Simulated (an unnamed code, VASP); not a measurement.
# Hf2As3 in VASP and in the unnamed code

```
Hf As
1.0
     7.81103    0.00000    0.00000
     0.00000    7.81103    0.00000
     0.00000    0.00000    3.92412
Hf As
4 6
Direct
  0.38000 0.88000 0.00000
  0.12000 0.38000 0.00000
  0.62000 0.12000 0.00000
  0.88000 0.62000 0.00000
  0.00000 0.00000 0.00000
  0.50000 0.50000 0.00000
  0.18000 0.68000 0.50000
  0.32000 0.18000 0.50000
  0.82000 0.32000 0.50000
  0.68000 0.82000 0.50000
```

Alike in both runs: task relaxation of cell and atoms; functional PBE; k mesh 2 × 2 × 4; occupations gaussian, width 0.1 eV; no spin polarisation.

|  | VASP | unnamed code |
| --- | --- | --- |
| version | VASP 6.6.1 | unnamed code |
| potentials or method | VASP PAW PBE potentials, release 64 (Hf_pv, As), cutoff 600 eV | scalar-relativistic, plane waves, PAW |
| valence electrons in the cell | 70 | 194 |

VASP gave:

- gap on the k mesh at the Fermi level, each at its own relaxed structure (eV): none
- relaxed volume (Å³/atom): 19.38
- relaxed cell length with the largest relative difference (Å): 7.357

Question: Estimate the unnamed code's values.

Answer: gap on the k mesh at the Fermi level, each at its own relaxed structure (eV): none; relaxed volume (Å³/atom): 19.43; relaxed cell length with the largest relative difference (Å): 7.367.

A gap of «none» marks a metal or a gap that the smearing closes. VASP's potentials hold 70 valence electrons a cell and the unnamed code's 194, so a difference there can come from the potentials and not from the codes.

The k mesh is coarse, so the values compare programs but aren't converged. Spin-orbit coupling is off throughout. Noted on VASP's run: the volume moved by over 15 %.
